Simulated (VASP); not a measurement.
Crystal: SrTe.

```
Sr Te
1.0
     0.00000    3.35276    3.35276
     3.35276    0.00000    3.35276
     3.35276    3.35276    0.00000
Sr Te
1 1
Direct
  0.00000 0.00000 0.00000
  0.50000 0.50000 0.50000
```

Base run:

* Program: VASP 6.6.1
* Functional: HSE06
* Potentials or basis: VASP PAW PBE potentials, release 64 (Sr_sv, Te)
* Cutoff: 400 eV
* k mesh: 4 × 4 × 4
* Occupations: gaussian, width 0.01 eV
* Spin: no spin polarisation

Its results: band gap on the k mesh 2.49 eV (least direct gap 3.30 eV); pressure -0.2 GPa.

The run is repeated on the same cell with these changes: functional from HSE06 to PBE-based global hybrid with 40 % exact exchange; share of exact exchange from 0.25 to 0.4. What comes out?

Band gap on the k mesh 4.09 eV (least direct gap 4.97 eV); pressure -0.6 GPa.

Caveats: the PAW data sets were made with another functional, which shifts forces and pressure a little; spin-orbit coupling is left out, which moves the levels of the heavy elements.

A k mesh can miss the band edges.

Timing: of two timed runs behind this (inputs of 2 atoms), the shorter needed 3.5 min of wall time and the longer 4.1 min, on one MPI rank of Intel Xeon Platinum 8488C (Sapphire Rapids). For example: HSE06 single point, 3.5 min. Launch command: `mpirun -np 1 vasp_std > vasp.out`. The hosts were shared, so the times are rough.
